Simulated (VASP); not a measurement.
# TmCr (F-43m) in VASP: a series of runs

The runs below take TmCr through single point, with PBE.

All numbers are computed with VASP 6.6.1; they aren't measurements. Logs are shortened: lines on timing, memory, paths and dates and some standing lists are left out, and cuts for length are marked.

## (1) The cell of the first run

It takes space group F-43m (No. 216, cubic). Conventional cell: a = 5.930 Å, b = 5.930 Å, c = 5.930 Å, α = 90.00°, β = 90.00°, γ = 90.00°. Within 3.4 Å of Tm (site symmetry -43m) lie 4 Cr at 2.57 Å. Cr (site symmetry -43m) has 4 Tm at 2.57 Å within 3.4 Å.

## (2) Single point, PBE, collinear spin, antiferromagnetic start

INCAR reads:

```
SYSTEM = TmCr
  PREC = Accurate
  ENCUT = 600
  EDIFF = 1E-6
  ISMEAR = -1
  SIGMA = 0.05
  LREAL = .False.
  LASPH = .True.
  NELM = 200
  ALGO = Normal
  ISIF = 2
  LWAVE = .False.
  LCHARG = .False.
  ISPIN = 2
  MAGMOM = 1 -1
  LORBIT = 11
  LMAXMIX = 6
  GGA = PE
  NBANDS = 28
  GGA_COMPAT = .False.
```

KPOINTS reads:

```
regular mesh
0
Gamma
  5 5 5
  0 0 0
```

POSCAR reads:

```
TmCr
1.0
   -2.9648670000      0.0000000000      2.9648670000
    0.0000000000      2.9648670000      2.9648670000
   -2.9648670000      2.9648670000      0.0000000000
Tm Cr
1 1
Direct
    0.0000000000      0.0000000000      0.0000000000
    0.2500000000      0.2500000000      0.2500000000
```

Potentials or basis: VASP PAW PBE potentials, release 64 (Tm, Cr_pv).

Run with:

```console
$ cat potpaw_PBE.64/Tm/POTCAR potpaw_PBE.64/Cr_pv/POTCAR > POTCAR
$ mpirun -np 1 vasp_std > vasp.out
```

OUTCAR:

```text
SYSTEM = TmCr
   PREC = Accurate
   ENCUT = 600
   EDIFF = 1E-6
   ISMEAR = -1
   LREAL = .False.
   LASPH = .True.
   NELM = 200
   ISIF = 2
   ISPIN = 2
   LORBIT = 11
   GGA = PE

 ion  position               nearest neighbor table
   1  0.000  0.000  0.000-   2 2.57   2 2.57   2 2.57   2 2.57
   2  0.250  0.250  0.250-   1 2.57   1 2.57   1 2.57   1 2.57

  LATTYP: Found a face centered cubic cell.
 ALAT       =     5.9297340000

  Lattice vectors:

 A1 = (  -2.9648670000,   0.0000000000,   2.9648670000)
 A2 = (   0.0000000000,   2.9648670000,   2.9648670000)
 A3 = (  -2.9648670000,   2.9648670000,   0.0000000000)

Analysis of symmetry for initial positions (statically):
=====================================================================
 Subroutine PRICEL returns:
 Original cell was already a primitive cell.

 Routine SETGRP: Setting up the symmetry group for a
 face centered cubic supercell.

 Subroutine GETGRP returns: Found 24 space group operations
 (whereof 24 operations were pure point group operations)
 out of a pool of 48 trial point group operations.

The static configuration has the point symmetry T_d .

Analysis of symmetry for dynamics (positions and initial velocities):
=====================================================================
 Subroutine PRICEL returns:
 Original cell was already a primitive cell.

 Routine SETGRP: Setting up the symmetry group for a
 face centered cubic supercell.

 Subroutine GETGRP returns: Found 24 space group operations
 (whereof 24 operations were pure point group operations)
 out of a pool of 48 trial point group operations.

The dynamic configuration has the point symmetry T_d .

Analysis of structural, dynamic, and magnetic symmetry:
=====================================================================
 Subroutine PRICEL returns:
 Original cell was already a primitive cell.

 Routine SETGRP: Setting up the symmetry group for a
 face centered cubic supercell.

 Subroutine GETGRP returns: Found 24 space group operations
 (whereof 24 operations were pure point group operations)
 out of a pool of 48 trial point group operations.

The overall configuration has the point symmetry T_d .

 Subroutine INISYM returns: Found 24 space group operations
 (whereof 24 operations are pure point group operations),
 and found     1 'primitive' translations

----------------------------------------------------------------------------------------

                                     Primitive cell

  volume of cell :      52.1249

  direct lattice vectors                    reciprocal lattice vectors
    -2.964867000  0.000000000  2.964867000    -0.168641629 -0.168641629  0.168641629
     0.000000000  2.964867000  2.964867000     0.168641629  0.168641629  0.168641629
    -2.964867000  2.964867000  0.000000000    -0.168641629  0.168641629 -0.168641629

  length of vectors
     4.192955122  4.192955122  4.192955122     0.292095869  0.292095869  0.292095869

  position of ions in fractional coordinates (direct lattice)
     0.000000000  0.000000000  0.000000000
     0.250000000  0.250000000  0.250000000

  ion indices of the primitive-cell ions
   primitive index   ion index
                 1           1
                 2           2

----------------------------------------------------------------------------------------

 KPOINTS: regular mesh

Automatic generation of k-mesh.
 Grid dimensions read from file:
 generate k-points for:    5    5    5

 Generating k-lattice:

  Cartesian coordinates                     Fractional coordinates (reciprocal lattice)
    -0.033728326 -0.033728326  0.033728326     0.200000000  0.000000000  0.000000000
     0.033728326  0.033728326  0.033728326     0.000000000  0.200000000  0.000000000
    -0.033728326  0.033728326 -0.033728326     0.000000000  0.000000000  0.200000000

  Length of vectors
     0.058419174  0.058419174  0.058419174

  Shift w.r.t. Gamma in fractional coordinates (k-lattice)
     0.000000000  0.000000000  0.000000000

 Subroutine IBZKPT returns following result:
 ===========================================

 Found     10 irreducible k-points:

 Following reciprocal coordinates:
            Coordinates               Weight
  0.000000  0.000000  0.000000      1.000000
  0.200000  0.000000  0.000000      8.000000
  0.400000  0.000000  0.000000      8.000000
  0.200000  0.200000  0.000000      6.000000
  0.400000  0.200000  0.000000     24.000000
 -0.400000  0.200000  0.000000     24.000000
 -0.200000  0.200000  0.000000     12.000000
  0.400000  0.400000  0.000000      6.000000
 -0.400000  0.400000  0.000000     12.000000
 -0.400000  0.400000  0.200000     24.000000
   k-points           NKPTS =     10   k-points in BZ     NKDIM =     10   number of bands    NBANDS=     28
   number of dos      NEDOS =    301   number of ions     NIONS =      2
   total plane-waves  NPLWV =  46656
   dimension x,y,z NGX =    36 NGY =   36 NGZ =   36
   dimension x,y,z NGXF=    72 NGYF=   72 NGZF=   72
   ions per type =               1   1
   NGX,Y,Z   is equivalent  to a cutoff of  14.27, 14.27, 14.27 a.u.
   NGXF,Y,Z  is equivalent  to a cutoff of  28.55, 28.55, 28.55 a.u.
 SYSTEM =  TmCr
   PREC   = accura    normal or accurate (medium, high low for compatibility)
   ISTART =      0    job   : 0-new  1-cont  2-samecut
   ICHARG =      2    charge: 1-file 2-atom 10-const
   ISPIN  =      2    spin polarized calculation?
   LNONCOLLINEAR =      F non collinear calculations
   LSORBIT =      F    spin-orbit coupling
   LASPH  =      T    aspherical Exc in radial PAW
   ENCUT  =  600.0 eV  44.10 Ry    6.64 a.u.   8.37  8.37  8.37*2*pi/ulx,y,z
   NELM   =    200;   NELMIN=  2; NELMDL= -5     # of ELM steps
   EDIFF  = 0.1E-05   stopping-criterion for ELM
   LREAL  =      F    real-space projection
   EDIFFG = 0.1E-04   stopping-criterion for IOM
   NSW    =      0    number of steps for IOM
   IBRION =     -1    ionic relax: 0-MD 1-quasi-New 2-CG
   NFREE  =      0    steps in history (QN), initial steepest desc. (CG)
   ISIF   =      2    stress and relaxation
   ISYM   =      2    0-nonsym 1-usesym 2-fastsym
   POTIM  = 0.5000    time-step for ionic-motion
   TEBEG  =    0.0;   TEEND  =   0.0 temperature during run
   PSTRESS=    0.0 pullay stress
   NELECT =      35.0000    total number of electrons
   NUPDOWN=      -1.0000    fix difference up-down
   EMIN   =  10.00;   EMAX   =-10.00  energy-range for DOS
   EFERMI =   0.00;   METHOD = LEGACY
   ISMEAR =    -1;   SIGMA  =   0.05  broadening in eV -4-tet -1-fermi 0-gaus
   EFERMI_NEDOS =   21; number of points for ismear=-14 and -15
   IALGO  =     38    algorithm
   IMIX   =      4    mixing-type and parameters
     AMIX     =   0.40;   BMIX     =  1.00
     AMIX_MAG =   1.60;   BMIX_MAG =  1.00
  volume/ion in A,a.u.               =      26.06       175.88
  Fermi-wavevector in a.u.,A,eV,Ry     =   1.433559  2.709034 27.961224  2.055092
  Thomas-Fermi vector in A             =   2.553064
   LORBIT       =     11    0 simple, 1 ext, 2 COOP (PROOUT), +10 PAW based schemes
   GGA     = PE    functional components
   LHFCALC =     F    Hartree Fock is set to
   AEXX    =    0.0000 exact exchange contribution
   IVDW    =     0    specifies the selected vdW correction
   LEPSILON=     F    determine dielectric tensor
   LRPA    =     F    only Hartree local field effects (RPA)
 spin polarized calculation
  energy-cutoff  :      600.00
  volume of cell :       52.12
 maximum number of plane-waves:      1807
 NGX is ok and might be reduce to    36

 number of electron      35.0000004 magnetization       0.6153619

 number of electron      35.0000004 magnetization      -3.1248491

 Free energy of the ion-electron system (eV)
  ---------------------------------------------------
  ext. energy  EPLUGINS =         0.00000000
  ---------------------------------------------------
  free energy    TOTEN  =        -9.54871713 eV

  energy without entropy =       -9.47186971  energy(sigma->0) =       -9.51029342

 E-fermi :   3.0278     XC(G=0):  -9.9787

 val. band max:        3.0212908374   @ k =  -0.4000   0.4000   0.0000
 cond. band min:       3.0554547297   @ k =  -0.2000   0.2000   0.0000
 fundamental gap:      0.0341638923
 Fermi energy:         3.0278426203

 spin component 1

 k-point     1 :       0.0000    0.0000    0.0000
  band No.  band energies     occupation
      1     -47.2284      1.00000
      2     -37.6177      1.00000
      3     -37.6177      1.00000
      4     -37.6177      1.00000
      5     -20.5205      1.00000
      6     -20.5205      1.00000
[... 20 lines left out ...]
     27      13.5547      0.00000
     28      13.5548      0.00000
[... 249 lines left out ...]
 k-point    10 :      -0.4000    0.4000    0.2000
  band No.  band energies     occupation
      1     -47.2304      1.00000
      2     -37.6224      1.00000
      3     -37.6210      1.00000
      4     -37.6063      1.00000
      5     -20.5914      1.00000
      6     -20.5569      1.00000
[... 20 lines left out ...]
     27      10.1980      0.00000
     28      11.4242      0.00000
 Fermi energy:         3.0278426203

 spin component 2

 k-point     1 :       0.0000    0.0000    0.0000
  band No.  band energies     occupation
      1     -46.8704      1.00000
      2     -41.0192      1.00000
      3     -41.0192      1.00000
      4     -41.0192      1.00000
      5     -20.3439      1.00000
      6     -20.3439      1.00000
[... 20 lines left out ...]
     27      12.4132      0.00000
     28      13.1157      0.00000
[... 249 lines left out ...]
 k-point    10 :      -0.4000    0.4000    0.2000
  band No.  band energies     occupation
      1     -46.8766      1.00000
      2     -41.0225      1.00000
      3     -41.0214      1.00000
      4     -41.0039      1.00000
      5     -20.4214      1.00000
      6     -20.3834      1.00000
[... 20 lines left out ...]
     27       9.3595      0.00000
     28       9.6157      0.00000

------------------------ aborting loop because EDIFF is reached ----------------------------------------

  FORCE on cell =-STRESS in cart. coord.  units (eV):
  Direction    XX          YY          ZZ          XY          YZ          ZX
  --------------------------------------------------------------------------------------
  -------------------------------------------------------------------------------------
  Total        2.7252449      2.7252449      2.7252449     -0.0000000      0.0000000     -0.0000000
  in kB       83.7665198     83.7665198     83.7665198     -0.0000000      0.0000000     -0.0000000
  external PRESSURE =      83.7665198 kB  Pullay stress =       0.0000000 kB

 VOLUME and BASIS-vectors are now :
 -----------------------------------------------------------------------------
  energy-cutoff  :      600.00
  volume of cell :       52.12
      direct lattice vectors                 reciprocal lattice vectors
    -2.964867000  0.000000000  2.964867000    -0.168641629 -0.168641629  0.168641629
     0.000000000  2.964867000  2.964867000     0.168641629  0.168641629  0.168641629
    -2.964867000  2.964867000  0.000000000    -0.168641629  0.168641629 -0.168641629

 POSITION                                       TOTAL-FORCE (eV/Angst)
 -----------------------------------------------------------------------------------
      0.00000      0.00000      0.00000        -0.000000      0.000000      0.000000
     -1.48243      1.48243      1.48243         0.000000     -0.000000     -0.000000
 -----------------------------------------------------------------------------------
    total drift:                               -0.000000      0.000000      0.000000

  FREE ENERGIE OF THE ION-ELECTRON SYSTEM (eV)
  ---------------------------------------------------
  free  energy   TOTEN  =        -9.5487171349 eV

  energy  without entropy=       -9.4718697067  energy(sigma->0) =       -9.51029342

 total charge

# of ion       s       p       d       f       tot
--------------------------------------------------
    1        2.210   5.971   0.591  12.548  21.319
    2        0.392   6.094   4.353   0.000  10.839
--------------------------------------------------
tot          2.602  12.065   4.944  12.548  32.158

 magnetization (x)

# of ion       s       p       d       f       tot
--------------------------------------------------
    1       -0.028  -0.081  -0.154   0.995   0.732
    2       -0.151  -0.029  -3.441   0.000  -3.621
--------------------------------------------------
tot         -0.179  -0.110  -3.595   0.995  -2.889
```

It took 2.5 min on 1 thread of AMD EPYC 7R43 (Zen 3), shared host; peak memory 0.24 GiB.

What came out:

```
Free energy                                           : -9.5487 eV
Pressure                                              : 8.4 GPa
Net moment                                            : -3.12 μB per cell
Site moments                                          : Tm +0.73; Cr -3.62 μB
Valence electrons inside the program's atomic spheres : Tm 21.32; Cr 10.84
```

Caveat: the k points lie up to 0.37 Å⁻¹ apart; the magnetic or orbital state may not be the lowest; spin-orbit coupling is left out, which moves the levels of the heavy elements; semilocal functionals describe open f shells poorly, which spoils levels, moments and volumes.

## (3) Single point, PBE, collinear spin, ferromagnetic start

INCAR reads:

```
SYSTEM = TmCr
  ALGO = Normal
  EDIFF = 1E-6
  ENCUT = 600
  GGA = PE
  GGA_COMPAT = .False.
  ISIF = 2
  ISMEAR = -1
  ISPIN = 2
  LASPH = .True.
  LCHARG = .False.
  LMAXMIX = 6
  LORBIT = 11
  LREAL = .False.
  LWAVE = .False.
  MAGMOM = 2 6
  NBANDS = 28
  NELM = 200
  PREC = Accurate
  SIGMA = 0.05
```

KPOINTS reads:

```
k-points
0
Gamma
  5 5 5
  0 0 0
```

POSCAR is that of step 2.

Potentials or basis: VASP PAW PBE potentials, release 64 (Tm, Cr_pv).

Run with:

```console
$ cat potpaw_PBE.64/Tm/POTCAR potpaw_PBE.64/Cr_pv/POTCAR > POTCAR
$ mpirun -np 1 vasp_std > vasp.out
```

Wall time 2.4 min (1 thread of AMD EPYC 7R43 (Zen 3), shared host); peak memory 0.25 GiB.

The run converged. Its results:

```
Free energy                                           : -9.6309 eV
Pressure                                              : 7.6 GPa
Net moment                                            : 5.27 μB per cell
Site moments                                          : Tm +1.55; Cr +3.48 μB
Valence electrons inside the program's atomic spheres : Tm 21.31; Cr 10.87
```

Levels at points of the mesh, in eV from the Fermi level:
Spin up:
| k point | band 17 | band 18 | band 19 | band 20 | band 21 | band 22 | band 23 | band 24 |
| --- | --- | --- | --- | --- | --- | --- | --- | --- |
| (0.00, 0.00, 0.00) | -1.22 | -1.07 | -1.07 | -1.07 | 1.92 | 1.92 | 1.92 | 5.36 |
Spin down:
| k point | band 12 | band 13 | band 14 | band 15 | band 16 | band 17 | band 18 | band 19 |
| --- | --- | --- | --- | --- | --- | --- | --- | --- |
| (0.00, 0.00, 0.00) | -0.08 | -0.08 | -0.08 | 0.02 | 0.60 | 0.60 | 1.33 | 1.33 |

Caveat: the k points lie up to 0.37 Å⁻¹ apart; the magnetic or orbital state may not be the lowest; spin-orbit coupling is left out, which moves the levels of the heavy elements; semilocal functionals describe open f shells poorly, which spoils levels, moments and volumes.
